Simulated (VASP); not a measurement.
Set up this calculation in VASP 6.6.1, as the native input.

| Item | Value |
| --- | --- |
| Task | single point |
| Functional | PBE |
| Potentials or basis | VASP PAW PBE potentials, release 64 (Cs_sv, Li_sv, Ga_d, N) |
| Cutoff | 750 eV |
| k mesh | 3 × 3 × 2 |
| Occupations | gaussian, width 0.15 eV |
| Spin | no spin polarisation |
| Dipole correction | no |
| Further INCAR settings | ALGO = Normal; EDIFF = 1e-06; NBANDS = 28 |

The structure of CsLi2GaN2 lies in POSCAR:

```
CsLi2GaN2
1.0
    4.8466678074      0.0000000029      0.0000000000
   -2.4233339062      4.1973374435      0.0000000000
    0.0000000000      0.0000000000      5.3997536096
Cs Li Ga N
1 2 1 2
Direct
    0.0000000000      0.0000000000      0.5000000000
    0.3333333333      0.6666666667      0.5000000000
    0.6666666667      0.3333333333      0.5000000000
    0.0000000000      0.0000000000      0.0000000000
    0.3333333333      0.6666666667      0.0000000000
    0.6666666667      0.3333333333      0.0000000000
```

The cell was generated, and may not be a known phase.

These files were run (other wordings do the same):

INCAR

```
SYSTEM = CsLi2GaN2
ALGO = Normal
EDIFF = 1E-6
ENCUT = 750
GGA = PE
GGA_COMPAT = .FALSE.
ISIF = 2
ISMEAR = 0
LASPH = .TRUE.
LCHARG = .TRUE.
LELF = .TRUE.
LREAL = .FALSE.
LVHAR = .TRUE.
LWAVE = .FALSE.
NBANDS = 28
NELM = 120
PREC = Accurate
SIGMA = 0.15
```

KPOINTS

```
k-points
0
G
  3 3 2
  0 0 0
```

Potentials or basis: VASP PAW PBE potentials, release 64 (Cs_sv, Li_sv, Ga_d, N).

The run is started by

```bash
$ cat potpaw_PBE.64/Cs_sv/POTCAR potpaw_PBE.64/Li_sv/POTCAR potpaw_PBE.64/Ga_d/POTCAR potpaw_PBE.64/N/POTCAR > POTCAR
$ mpirun -np 1 vasp_std > vasp.out
```

Results of the run:

```json
{"Pressure": "0.1 GPa", "Band gap on the k mesh": "zero (bands 19 and 20 overlap by 0.77 eV)"}
```

Caveat: the k points lie up to 0.58 Å⁻¹ apart, too coarse for converged energies and pressures of a metal; spin-orbit coupling is left out, which moves the levels of the heavy elements.

Run time: 68 s on 1 thread of Intel Xeon 8481C, with other jobs on the host, peak memory 0.34 GiB.
